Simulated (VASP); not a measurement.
Here is a VASP 6.6.1 calculation.

Contents of INCAR:

```
  PREC = Accurate
  ENCUT = 500
  EDIFF = 1E-6
  ISMEAR = -1
  SIGMA = 0.05
  LREAL = F
  LASPH = T
  NELM = 120
  ALGO = Normal
  ISIF = 2
  LWAVE = F
  LCHARG = F
  GGA = B5
  ALDAX = 1.0
  AGGAX = 1.0
  AGGAC = 1.0
  ALDAC = 0.0
  IVDW = 13
  VDW_S6 = 1.0
  VDW_S8 = 2.34076671
  VDW_A1 = 0.44488865
  VDW_A2 = 4.0933009
  NBANDS = 16
  GGA_COMPAT = F
```

The input KPOINTS:

```
regular mesh
0
Gamma
  8 8 8
```

POSCAR

```
AgBr
1.0
    0.0000000000      2.9079194629      2.9079194629
    2.9079194629      0.0000000000      2.9079194629
    2.9079194629      2.9079194629      0.0000000000
Ag Br
1 1
Direct
    0.0000000000      0.0000000000      0.0000000000
    0.5000000000      0.5000000000      0.5000000000
```

Potentials or basis: VASP PAW PBE potentials, release 64 (Ag, Br).

Run with:

```console
$ cat potpaw_PBE.64/Ag/POTCAR potpaw_PBE.64/Br/POTCAR > POTCAR
$ mpirun -np 1 vasp_std > vasp.out
```

Task: Estimate the pressure.

Result: -0.6 GPa.

Task: Predict the dispersion energy per atom.

Result: -0.688 eV.

Task: Predict the band gap on the k mesh.

Result: 0.75 eV (least direct gap 2.51 eV).

Caveat: semilocal functionals underestimate gaps, and a narrow one can read as zero; the PAW data sets were made with another functional, which shifts forces and pressure a little. BLYP gaps usually lie below the measured ones, often by a third to a half.

Run time: the BLYP+D4 single point behind this (2 atoms in its input) took 41 s of wall time on one MPI rank of Intel Xeon 8259CL. The host was shared with other jobs, which can slow a run.
